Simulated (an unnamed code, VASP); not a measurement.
**MgPb2N2: VASP beside the unnamed code**

File INCAR:

```
SYSTEM = MgPb2N2
PREC     = Accurate       ! precision mode
ENCUT    = 520            ! plane-wave cutoff, eV
EDIFF    = 1E-6           ! SCF threshold, eV
ISMEAR   = 0              ! smearing method
SIGMA    = 0.05           ! smearing width, eV
LREAL    = .FALSE.        ! projectors in reciprocal space
LASPH    = .TRUE.         ! aspherical terms in the spheres
NELM     = 100            ! most SCF steps
ALGO     = Normal         ! electronic algorithm
ISIF     = 2              ! what is computed and relaxed
LWAVE    = .FALSE.        ! write WAVECAR
LCHARG   = .FALSE.        ! write CHGCAR
GGA      = CA             ! functional
NBANDS   = 28             ! bands
```

KPOINTS

```
Automatic mesh
0
G
  9 9 4
  0 0 0
```

Contents of POSCAR:

```
MgPb2N2
1.0
    3.3917442120      0.0000000000      0.0000000000
   -1.6958721060      2.9373366507      0.0881200995
    0.0000000000      0.2770488009      9.2349600287
Mg Pb N
1 2 2
Direct
    0.0000000000      0.0000000000      0.0000000000
    0.6666666667      0.3333333333      0.2865500000
    0.3333333333      0.6666666667      0.7134500000
    0.6666666667      0.3333333333      0.8618210000
    0.3333333333      0.6666666667      0.1381790000
```

Input for the unnamed code:

```yaml
crystal:
  lattice:
    - [3.391744212, 0.0, 0.0]
    - [-1.695872106, 2.9373366507, 0.0881200995]
    - [0.0, 0.2770488009, 9.2349600287]
  atoms:
    - { symbol: Mg, position: [0.0, 0.0, 0.0] }
    - { symbol: Pb, position: [0.6666666667, 0.3333333333, 0.28655] }
    - { symbol: Pb, position: [0.3333333333, 0.6666666667, 0.71345] }
    - { symbol: "N", position: [0.6666666667, 0.3333333333, 0.861821] }
    - { symbol: "N", position: [0.3333333333, 0.6666666667, 0.138179] }
basis:
  ecutwfc: 420
kpoints:
  mp_grid: { grid: [9, 9, 4] }
hamiltonian:
  xc: lda
scf:
  occupations: { method: gaussian, width: 0.05 }
output:
  forces: true
  stress: true
  eigenvalues: true
```

Change from the starting cell: strain +0.0600 x Voigt [0, 0, 0, 1, 0, 0], atoms carried along.

Alike in both runs: task single point; functional LDA; k mesh 9 × 9 × 4; occupations gaussian, width 0.05 eV; no spin polarisation.

|  | VASP | unnamed code |
| --- | --- | --- |
| version | VASP 6.6.1 | unnamed code |
| potentials or method | VASP PAW LDA potentials, release 64 (Mg, Pb_d, N), cutoff 520 eV | scalar-relativistic, plane waves, PAW |
| valence electrons in the cell | 40 | 48 |

The unnamed code gave:

| Item | Value |
| --- | --- |
| gap on the k mesh at the Fermi level (eV) | 0.59 |
| least direct gap on the mesh (eV) | 0.60 |
| pressure (GPa) | -5.8 |
| traceless stress, the component that is largest in VASP (GPa) | -2.39 |
| rms of the force components (eV/Å) | 0.234 |

Q: Estimate VASP's values.

A: gap on the k mesh at the Fermi level (eV): 0.59; least direct gap on the mesh (eV): 0.61; pressure (GPa): -6.0; traceless stress, the component that is largest in VASP (GPa): -2.41; rms of the force components (eV/Å): 0.223.

LDA's correlation is that of Perdew and Zunger in VASP and of Perdew and Wang (1992) in the unnamed code. Atom by atom the forces differ by 0.021 eV/Å (rms over components). VASP's potentials hold 40 valence electrons a cell and the unnamed code's 48, so a difference there can come from the potentials and not from the codes.

Spin-orbit coupling is off throughout.
